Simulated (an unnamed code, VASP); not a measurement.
**AlO2: VASP beside the unnamed code**

```
Al O
1.0
     0.00000    2.44451    2.44451
     2.44451    0.00000    2.44451
     2.44451    2.44451    0.00000
Al O
1 2
Direct
  0.50000 0.50000 0.50000
  0.00000 0.00000 0.00000
  0.25000 0.25000 0.25000
```

Alike in both runs: functional PBE; k mesh 6 × 6 × 6; occupations gaussian, width 0.1 eV; collinear spin.

The unnamed code relaxed the structure, and its values are those at the end. VASP's run is a single point on that final structure, the one shown.

|  | VASP | unnamed code |
| --- | --- | --- |
| version | VASP 6.6.1 | unnamed code |
| potentials or method | VASP PAW PBE potentials, release 64 (Al, O) | scalar-relativistic, plane waves, PAW |
| plane-wave cutoff (eV) | 520 | 420 |
| valence electrons in the cell | 15 | 15 |

```tsv
	VASP	unnamed code	unnamed code less VASP
gap on the k mesh at the Fermi level (eV)	none	none	-
pressure (GPa)	-0.2	0.0	+0.18
net moment per atom (μB)	0.34	0.34	0.000
size of the moment on the site where the two differ most (μB)	0.57	0.62	+0.050
```

Site moments also hang on the region over which each program counts them. A gap of «none» marks a metal or a gap that the smearing closes. The functional is the same, so the differences come from potentials, cutoffs and numerics.

The k mesh is coarse, so the values compare programs but aren't converged.

Run times:

- unnamed code: 13 s of wall time on 1 thread of an Intel Xeon Platinum 8375C (Ice Lake), started by `dft run input.yaml --threads 1 --pin off --max-ram 2560MiB --backend cpu --events-out ev --progress --plain --runs-dir out`.

Each time is that of a single run on a host shared with other jobs, which can slow it. The unnamed code's time covers its whole relaxation, of 7 steps. The unnamed code was a development build. These times show the scale of the cost.
